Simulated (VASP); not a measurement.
SiAs3, 8 atoms in the cell. Symmetry: P6_3/mmc, No. 194, hexagonal system. The conventional cell has a = 7.880 Å, b = 7.880 Å, c = 4.523 Å, α = 90.00°, β = 90.00°, γ = 120.00°. Si (site symmetry -6m2) has 6 As at 2.67 Å within 3.5 Å. As (site symmetry mm2) has 2 As at 2.45 Å and 2 Si at 2.67 Å within 3.2 Å. 

| Quantity | Value |
| --- | --- |
| Program | VASP 6.6.1 |
| Task | single point |
| Functional | PBE |
| Potentials or basis | VASP PAW PBE potentials, release 64 (Si, As) |
| Cutoff | 500 eV |
| k mesh | 3 × 3 × 4 |
| Occupations | gaussian, width 0.1 eV |
| Spin | no spin polarisation |
| Dipole correction | no |
| Further INCAR settings | ALGO = Normal; EDIFF = 1e-06; NBANDS = 29 |

Potentials or basis: VASP PAW PBE potentials, release 64 (Si, As).

The run is started by

```bash
$ cat potpaw_PBE.64/Si/POTCAR potpaw_PBE.64/As/POTCAR > POTCAR
$ mpirun -np 1 vasp_std > vasp.out
```

Hardware: 1 thread of Intel(R) Xeon(R) Processor (Emerald Rapids), on a shared host.

Task: Estimate the wall time of this run.

Result: Wall time 2.2 min on 1 thread of Intel(R) Xeon(R) Processor (Emerald Rapids), on a shared host, peak memory 0.33 GiB. Counts: scf iterations 15, k points 9.
